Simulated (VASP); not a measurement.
# SrO (P6_3/mmc) in VASP: a series of runs

The runs below take SrO through single point, with HSE06.

Everything below comes from runs of VASP 6.6.1. Logs are shortened: lines on timing, memory, paths and dates and some standing lists are left out, and cuts for length are marked.

## 1. The cell of the first run

It takes space group P6_3/mmc (No. 194, hexagonal). Conventional cell: a = 4.270 Å, b = 4.270 Å, c = 5.144 Å, α = 90.00°, β = 90.00°, γ = 120.00°. Sr (site symmetry -6m2) has 5 O at 2.47 to 2.57 Å within 3.3 Å. O (site symmetry -6m2) has 5 Sr at 2.47 to 2.57 Å within 3.3 Å.

## 2. Single point, HSE06

File POSCAR:

```
SrO
1.0
    4.2700192687      0.0000000000      0.0000000000
   -2.1350096344      3.6979451613      0.0000000000
    0.0000000000      0.0000000000      5.1444717958
Sr O
2 2
Direct
    0.3333333333      0.6666666667      0.9375000000
    0.6666666667      0.3333333333      0.4375000000
    0.3333333333      0.6666666667      0.4375000000
    0.6666666667      0.3333333333      0.9375000000
```

File INCAR.step1:

```
ALGO     = Normal         # electronic algorithm
EDIFF    = 1E-5           # SCF threshold, eV
ENCUT    = 520            # plane-wave cutoff, eV
GGA      = PE             # functional
ISIF     = 2              # what is computed and relaxed
ISMEAR   = 0              # smearing method
LASPH    = T              # aspherical terms in the spheres
LREAL    = F              # projectors in reciprocal space
LWAVE    = T              # write WAVECAR
NBANDS   = 24             # bands
NELM     = 80             # most SCF steps
PREC     = Accurate       # precision mode
SIGMA    = 0.01           # smearing width, eV
```

File INCAR.step2:

```
ALGO     = Normal         # electronic algorithm
EDIFF    = 1E-7           # SCF threshold, eV
ENCUT    = 520            # plane-wave cutoff, eV
GGA      = PE             # functional
HFSCREEN = 0.2079         # screening, 1/A
ISIF     = 2              # what is computed and relaxed
ISMEAR   = 0              # smearing method
ISTART   = 1            
LASPH    = T              # aspherical terms in the spheres
LCHARG   = T              # write CHGCAR
LELF     = T              # ELF
LHFCALC  = T              # exact exchange
LREAL    = F              # projectors in reciprocal space
LVHAR    = T            
LWAVE    = F              # write WAVECAR
NBANDS   = 24             # bands
NELM     = 80             # most SCF steps
PREC     = Accurate       # precision mode
PRECFOCK = Normal       
SIGMA    = 0.01           # smearing width, eV
```

File KPOINTS:

```
k-points
0
Gamma
  6 6 2
```

Potentials or basis: VASP PAW PBE potentials, release 64 (Sr_sv, O).

Launch:

```sh
$ cat potpaw_PBE.64/Sr_sv/POTCAR potpaw_PBE.64/O/POTCAR > POTCAR
$ cp INCAR.step1 INCAR
$ mpirun -np 1 vasp_std > vasp.out
$ cp INCAR.step2 INCAR
$ mpirun -np 1 vasp_std > vasp.out
```

OUTCAR:

```text
EDIFF = 1E-7
   ENCUT = 520
   GGA = PE
   HFSCREEN = 0.2079
   ISIF = 2
   ISMEAR = 0
   ISTART = 1
   LASPH = T
   LHFCALC = T
   LREAL = F
   NELM = 80
   PREC = Accurate
   PRECFOCK = Normal

 ion  position               nearest neighbor table
   1  0.333  0.667  0.938-   4 2.47   4 2.47   4 2.47   3 2.57   3 2.57   2 3.56   2 3.56   2 3.56
                             2 3.56   2 3.56   2 3.56
   2  0.667  0.333  0.438-   3 2.47   3 2.47   3 2.47   4 2.57   4 2.57   1 3.56   1 3.56   1 3.56
                             1 3.56   1 3.56   1 3.56
   3  0.333  0.667  0.438-   2 2.47   2 2.47   2 2.47   1 2.57   1 2.57
   4  0.667  0.333  0.938-   1 2.47   1 2.47   1 2.47   2 2.57   2 2.57

  LATTYP: Found a hexagonal cell.
 ALAT       =     4.2700192687
 C/A-ratio  =     1.2047888949

  Lattice vectors:

 A1 = (   4.2700192687,   0.0000000000,   0.0000000000)
 A2 = (  -2.1350096344,   3.6979451613,   0.0000000000)
 A3 = (   0.0000000000,   0.0000000000,   5.1444717958)

Analysis of symmetry for initial positions (statically):
=====================================================================
 Subroutine PRICEL returns:
 Original cell was already a primitive cell.

 Routine SETGRP: Setting up the symmetry group for a
 hexagonal supercell.

 Subroutine GETGRP returns: Found 24 space group operations
 (whereof  6 operations were pure point group operations)
 out of a pool of 24 trial point group operations.

The static configuration has the point symmetry C_3v.
 The point group associated with its full space group is D_6h.

Analysis of symmetry for dynamics (positions and initial velocities):
=====================================================================
 Subroutine PRICEL returns:
 Original cell was already a primitive cell.

 Routine SETGRP: Setting up the symmetry group for a
 hexagonal supercell.

 Subroutine GETGRP returns: Found 24 space group operations
 (whereof  6 operations were pure point group operations)
 out of a pool of 24 trial point group operations.

The dynamic configuration has the point symmetry C_3v.
 The point group associated with its full space group is D_6h.

 Subroutine INISYM returns: Found 24 space group operations
 (whereof  6 operations are pure point group operations),
 and found     1 'primitive' translations

----------------------------------------------------------------------------------------

                                     Primitive cell

  volume of cell :      81.2327

  direct lattice vectors                    reciprocal lattice vectors
     4.270019269  0.000000000  0.000000000     0.234190981  0.135210226  0.000000000
    -2.135009634  3.697945161  0.000000000     0.000000000  0.270420451  0.000000000
     0.000000000  0.000000000  5.144471796     0.000000000  0.000000000  0.194383416

  length of vectors
     4.270019269  4.270019269  5.144471796     0.270420451  0.270420451  0.194383416

  position of ions in fractional coordinates (direct lattice)
     0.333333333  0.666666667  0.937500000
     0.666666667  0.333333333  0.437500000
     0.333333333  0.666666667  0.437500000
     0.666666667  0.333333333  0.937500000

  ion indices of the primitive-cell ions
   primitive index   ion index
                 1           1
                 2           2
                 3           3
                 4           4

----------------------------------------------------------------------------------------

 KPOINTS: k-points

Automatic generation of k-mesh.
 Grid dimensions read from file:
 generate k-points for:    6    6    2

 Generating k-lattice:

  Cartesian coordinates                     Fractional coordinates (reciprocal lattice)
     0.039031830  0.022535038  0.000000000     0.166666667  0.000000000  0.000000000
     0.000000000  0.045070075  0.000000000     0.000000000  0.166666667  0.000000000
     0.000000000  0.000000000  0.097191708     0.000000000  0.000000000  0.500000000

  Length of vectors
     0.045070075  0.045070075  0.097191708

  Shift w.r.t. Gamma in fractional coordinates (k-lattice)
     0.000000000  0.000000000  0.000000000

 Subroutine IBZKPT returns following result:
 ===========================================

 Found     14 irreducible k-points:

 Following reciprocal coordinates:
            Coordinates               Weight
  0.000000  0.000000  0.000000      1.000000
  0.166667  0.000000  0.000000      6.000000
  0.333333 -0.000000  0.000000      6.000000
  0.500000 -0.000000  0.000000      3.000000
  0.166667  0.166667  0.000000      6.000000
  0.333333  0.166667  0.000000     12.000000
  0.333333  0.333333  0.000000      2.000000
  0.000000  0.000000  0.500000      1.000000
  0.166667  0.000000  0.500000      6.000000
  0.333333 -0.000000  0.500000      6.000000
  0.500000 -0.000000  0.500000      3.000000
  0.166667  0.166667  0.500000      6.000000
  0.333333  0.166667  0.500000     12.000000
  0.333333  0.333333  0.500000      2.000000
   k-points           NKPTS =     14   k-points in BZ     NKDIM =     72   number of bands    NBANDS=     24
   number of dos      NEDOS =    301   number of ions     NIONS =      4
   total plane-waves  NPLWV =  40960
   dimension x,y,z NGX =    32 NGY =   32 NGZ =   40
   dimension x,y,z NGXF=    64 NGYF=   64 NGZF=   80
   ions per type =               2   2
   NGX,Y,Z   is equivalent  to a cutoff of  12.46, 12.46, 12.93 a.u.
   NGXF,Y,Z  is equivalent  to a cutoff of  24.92, 24.92, 25.85 a.u.
 SYSTEM =  unknown system
   PREC   = accura    normal or accurate (medium, high low for compatibility)
   ISTART =      1    job   : 0-new  1-cont  2-samecut
   ICHARG =      0    charge: 1-file 2-atom 10-const
   ISPIN  =      1    spin polarized calculation?
   LNONCOLLINEAR =      F non collinear calculations
   LSORBIT =      F    spin-orbit coupling
   LASPH  =      T    aspherical Exc in radial PAW
   ENCUT  =  520.0 eV  38.22 Ry    6.18 a.u.   7.94  7.94  9.57*2*pi/ulx,y,z
   NELM   =     80;   NELMIN=  2; NELMDL=  0     # of ELM steps
   EDIFF  = 0.1E-06   stopping-criterion for ELM
   LREAL  =      F    real-space projection
   EDIFFG = 0.1E-05   stopping-criterion for IOM
   NSW    =      0    number of steps for IOM
   IBRION =     -1    ionic relax: 0-MD 1-quasi-New 2-CG
   NFREE  =      0    steps in history (QN), initial steepest desc. (CG)
   ISIF   =      2    stress and relaxation
   ISYM   =      3    0-nonsym 1-usesym 2-fastsym
   POTIM  = 0.5000    time-step for ionic-motion
   TEBEG  =    0.0;   TEEND  =   0.0 temperature during run
   PSTRESS=    0.0 pullay stress
   NELECT =      32.0000    total number of electrons
   NUPDOWN=      -1.0000    fix difference up-down
   EMIN   =  10.00;   EMAX   =-10.00  energy-range for DOS
   EFERMI =   0.00;   METHOD = LEGACY
   ISMEAR =     0;   SIGMA  =   0.01  broadening in eV -4-tet -1-fermi 0-gaus
   EFERMI_NEDOS =   21; number of points for ismear=-14 and -15
   IALGO  =     38    algorithm
   IMIX   =      1    mixing-type and parameters
     AMIX     =   0.40;   BMIX     =  1.00
     AMIX_MAG =   1.60;   BMIX_MAG =  1.00
  volume/ion in A,a.u.               =      20.31       137.05
  Fermi-wavevector in a.u.,A,eV,Ry     =   1.200092  2.267845 19.595386  1.440220
  Thomas-Fermi vector in A             =   2.335937
   LORBIT       =      0    0 simple, 1 ext, 2 COOP (PROOUT), +10 PAW based schemes
   GGA     = PE    functional components
   LHFCALC =     T    Hartree Fock is set to
   PRECFOCK=normal    Normal, Fast or Accurate (Low or Medium for compatibility)
   ENCUT4O =  -1.0   cutoff for four orbital integrals eV
   NKREDX  =     1    reduce k-point grid by
   NKREDY  =     1    reduce k-point grid by
   NKREDZ  =     1    reduce k-point grid by
   AEXX    =    0.2500 exact exchange contribution
   HFSCREEN=    0.2079 screening length (either q_TF or 0.3 A-1)
   HFSCREENC=   0.2079 screening length for correlation (either q_TF or 0.3 A-1)
   ENCUTFOCK=  -1.0 apply spherical cutoff to Coloumb kernel
   IVDW    =     0    specifies the selected vdW correction
   LEPSILON=     F    determine dielectric tensor
   LRPA    =     F    only Hartree local field effects (RPA)
 non-spin polarized calculation
 Gauss-broadening in eV      SIGMA  =   0.01
  energy-cutoff  :      520.00
  volume of cell :       81.23
 maximum number of plane-waves:      2208
 NGX is ok and might be reduce to    32

 number of electron      32.0000008 magnetization

 Free energy of the ion-electron system (eV)
  ---------------------------------------------------
  ext. energy  EPLUGINS =         0.00000000
  ---------------------------------------------------
  free energy    TOTEN  =       -28.05607089 eV

  energy without entropy =      -28.05607089  energy(sigma->0) =      -28.05607089

 E-fermi :  -0.1956     XC(G=0):  -7.4047

 val. band max:       -0.2521340291   @ k =   0.0000   0.0000   0.0000
 cond. band min:       3.7337510588   @ k =   0.0000   0.0000   0.0000
 fundamental gap:      3.9858850879
 Fermi energy:        -0.1955903878

 k-point     1 :       0.0000    0.0000    0.0000
  band No.  band energies     occupation
      1     -34.5970      2.00000
      2     -34.4161      2.00000
      3     -16.7295      2.00000
      4     -16.7274      2.00000
      5     -15.9081      2.00000
      6     -15.4754      2.00000
[... 16 lines left out ...]
     23      10.0974      0.00000
     24      10.2516      0.00000

 k-point     2 :       0.1667    0.0000    0.0000
  band No.  band energies     occupation
      1     -34.5813      2.00000
      2     -34.4217      2.00000
      3     -17.0606      2.00000
      4     -17.0156      2.00000
      5     -15.8489      2.00000
      6     -15.5165      2.00000
[... 16 lines left out ...]
     23       9.9658      0.00000
     24       9.9890      0.00000
[... 295 lines left out ...]
     23      10.6104      0.00000
     24      10.6104      0.00000

 k-point    14 :       0.3333    0.3333    0.5000
  band No.  band energies     occupation
      1     -34.4818      2.00000
      2     -34.4818      2.00000
      3     -18.0447      2.00000
      4     -18.0447      2.00000
      5     -15.5028      2.00000
      6     -15.5028      2.00000
[... 16 lines left out ...]
     23      10.8257      0.00000
     24      10.8257      0.00000

------------------------ aborting loop because EDIFF is reached ----------------------------------------

  FORCE on cell =-STRESS in cart. coord.  units (eV):
  Direction    XX          YY          ZZ          XY          YZ          ZX
  --------------------------------------------------------------------------------------
  -------------------------------------------------------------------------------------
  Total        0.0436423      0.0436423      0.5106740     -0.0000000      0.0000000      0.0000000
  in kB        0.8607692      0.8607692     10.0721739     -0.0000000      0.0000000      0.0000000
  external PRESSURE =       3.9312374 kB  Pullay stress =       0.0000000 kB

 VOLUME and BASIS-vectors are now :
 -----------------------------------------------------------------------------
  energy-cutoff  :      520.00
  volume of cell :       81.23
      direct lattice vectors                 reciprocal lattice vectors
     4.270019269  0.000000000  0.000000000     0.234190981  0.135210226  0.000000000
    -2.135009634  3.697945161  0.000000000     0.000000000  0.270420451  0.000000000
     0.000000000  0.000000000  5.144471796     0.000000000  0.000000000  0.194383416

 POSITION                                       TOTAL-FORCE (eV/Angst)
 -----------------------------------------------------------------------------------
     -0.00000      2.46530      4.82294        -0.000000     -0.000000      0.000000
      2.13501      1.23265      2.25071         0.000000      0.000000      0.000000
     -0.00000      2.46530      2.25071         0.000000     -0.000000     -0.000000
      2.13501      1.23265      4.82294        -0.000000      0.000000     -0.000000
 -----------------------------------------------------------------------------------
    total drift:                                0.000000      0.000001     -0.000003

  FREE ENERGIE OF THE ION-ELECTRON SYSTEM (eV)
  ---------------------------------------------------
  free  energy   TOTEN  =       -28.0560708870 eV

  energy  without entropy=      -28.0560708870  energy(sigma->0) =      -28.05607089
```

It took 32 min on 1 thread of AMD EPYC 9R45 (Zen 5), shared host; peak memory 0.31 GiB.

Results:

| Quantity | Value |
| --- | --- |
| Free energy | -28.0561 eV |
| Pressure | 0.4 GPa |
| Band gap on the k mesh | 3.99 eV |

Stress tensor (GPa, compression positive):
```
0.09 0.00 0.00
0.00 0.09 0.00
0.00 0.00 1.01
```

Caveat: the k points lie up to 0.61 Å⁻¹ apart; the PAW data sets were made with another functional, which shifts forces and pressure a little.

## 3. Single point, HSE06

POSCAR is that of step 2.

File INCAR.step1:

```
SYSTEM = SrO
PREC = Accurate ; ENCUT = 520
EDIFF = 1E-5 ; ISMEAR = 0
SIGMA = 0.01 ; LREAL = .False.
LASPH = .True. ; NELM = 100
ALGO = Normal ; ISIF = 2
LWAVE = .True. ; LCHARG = .False.
NBANDS = 24 ; GGA = PE
```

File INCAR.step2:

```
SYSTEM = SrO
PREC = Accurate ; ENCUT = 520
EDIFF = 1E-6 ; ISMEAR = 0
SIGMA = 0.01 ; LREAL = .False.
LASPH = .True. ; NELM = 100
ALGO = Normal ; ISIF = 2
LWAVE = .False. ; LCHARG = .False.
GGA = PE ; LHFCALC = .True.
HFSCREEN = 0.2079 ; PRECFOCK = Normal
NBANDS = 24 ; ISTART = 1
```

File KPOINTS:

```
Automatic mesh
0
Gamma
  6 6 2
  0 0 0
```

Potentials or basis: VASP PAW PBE potentials, release 64 (Sr_sv, O).

Launch:

```sh
$ cat potpaw_PBE.64/Sr_sv/POTCAR potpaw_PBE.64/O/POTCAR > POTCAR
$ cp INCAR.step1 INCAR
$ mpirun -np 1 vasp_std > vasp.out
$ cp INCAR.step2 INCAR
$ mpirun -np 1 vasp_std > vasp.out
```

It took 86 min on 1 thread of Oxide Virtual Turin-like, shared host; peak memory 0.3 GiB.

The run converged. Its results:

```
Free energy            : -28.0561 eV
Pressure               : 0.4 GPa
Band gap on the k mesh : 3.99 eV
```

Stress tensor (GPa, compression positive):
```
0.09 0.00 0.00
0.00 0.09 0.00
0.00 0.00 1.01
```

Levels at points of the mesh, in eV from the valence-band top:
```tsv
k point	band 12	band 13	band 14	band 15	band 16	band 17	band 18	band 19	band 20	band 21
(0.00, 0.00, 0.00)	-1.07	-0.92	-0.92	-0.37	0.00	3.99	7.77	7.77	8.73	9.79
(0.50, 0.00, 0.00)	-0.88	-0.38	-0.37	-0.34	-0.25	5.71	6.32	6.64	8.84	9.70
(0.00, 0.00, 0.50)	-1.31	-1.11	-1.11	-1.11	-1.11	5.73	5.73	9.64	9.64	9.64
(0.50, 0.00, 0.50)	-1.70	-0.92	-0.92	-0.43	-0.43	6.38	6.38	9.11	9.11	9.89
```

Caveat: the k points lie up to 0.61 Å⁻¹ apart; the PAW data sets were made with another functional, which shifts forces and pressure a little.
